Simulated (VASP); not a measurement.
Write the native input for VASP 6.6.1 that does the following.

- Task: single point
- Functional: PBE
- Potentials or basis: VASP PAW PBE potentials, release 64 (Zn, S)
- Cutoff: 500 eV
- k mesh: 4 × 4 × 4
- Occupations: gaussian, width 0.2 eV
- Spin: no spin polarisation
- Dipole correction: no
- Further INCAR settings: ALGO = Normal; EDIFF = 1e-06; NBANDS = 39

The structure of Zn2S lies in POSCAR:

```
Zn2S
1.0
   -2.6699105725      2.6699105725      3.5924979891
    2.6699105725     -2.6699105725      3.5924979891
    2.6699105725      2.6699105725     -3.5924979891
Zn S
4 2
Direct
    0.6678130190      0.1678130190      0.8356260380
    0.3321869810      0.8321869810      0.1643739620
    0.8321869810      0.6678130190      0.5000000000
    0.1678130190      0.3321869810      0.5000000000
    0.7500000000      0.7500000000      0.0000000000
    0.2500000000      0.2500000000      0.0000000000
```

The cell was generated, and may not be a known phase.

These files were run (other wordings do the same):

INCAR

```
SYSTEM = Zn2S
PREC = Accurate ; ENCUT = 500
EDIFF = 1E-6 ; ISMEAR = 0
SIGMA = 0.2 ; LREAL = .False.
LASPH = .True. ; NELM = 120
ALGO = Normal ; ISIF = 2
LWAVE = .False. ; LCHARG = .False.
GGA = PE ; NBANDS = 39
GGA_COMPAT = .False.
```

KPOINTS

```
regular mesh
0
Gamma
  4 4 4
  0 0 0
```

Potentials or basis: VASP PAW PBE potentials, release 64 (Zn, S).

Launch:

```console
$ cat potpaw_PBE.64/Zn/POTCAR potpaw_PBE.64/S/POTCAR > POTCAR
$ mpirun -np 1 vasp_std > vasp.out
```

Results of the run:

```json
{
 "Pressure": "0.5 GPa",
 "Band gap on the k mesh": "zero (bands 30 and 31 overlap by 2.34 eV)"
}
```

Caveat: the k points lie up to 0.37 Å⁻¹ apart, too coarse for converged energies and pressures of a metal.

Wall time 50 s on 1 thread of Intel Xeon 8259CL (shared host), peak memory 0.24 GiB.
